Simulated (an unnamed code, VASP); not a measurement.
# Zr: VASP beside the unnamed code

```xyz
1
Lattice="-1.7738 1.8100 1.8100 1.8100 -1.7738 1.8100 1.8100 1.8100 -1.7738" Properties=species:S:1:pos:R:3 pbc="T T T"
Zr    0.0000    0.0000    0.0000
```

Change from the starting cell: equal xy, yz and zx shear strains of +2 %.

Alike in both runs: task single point; functional LDA; k mesh 16 × 16 × 16; occupations fermi-dirac, width 0.03 eV; no spin polarisation.

```csv
,VASP,unnamed code
version,VASP 6.6.1,unnamed code
potentials or method,"VASP PAW LDA potentials, release 64 (Zr_sv), cutoff 520 eV","all-electron LAPW, scalar-relativistic"
```

```tsv
	VASP	unnamed code	unnamed code less VASP
pressure (GPa)	-9.4	-9.5	-0.06
traceless stress, the component that is largest in VASP (GPa)	-0.56	-0.56	-0.003
```

LDA's correlation is that of Perdew and Zunger in VASP and of Perdew and Wang (1992) in the unnamed code. The unnamed code ran all-electron here, and VASP with PAW potentials.

Run times:

|  | VASP | unnamed code |
| --- | --- | --- |
| wall time | not given | 34 s |
| run on | 1 core | 1 thread |
| processor | Intel Xeon 8259CL | Arm Neoverse V2 |
| launch command | `mpirun -np 1 vasp_std > vasp.out` | `dft run input.yaml --threads 1 --pin off --max-ram 3072MiB --backend cpu --events-out ev --progress --plain --runs-dir out` |

Each time is that of a single run on a shared host, so it is rough. A run may also have computed things that aren't shown. The unnamed code was a development build. These times show the scale of the cost.
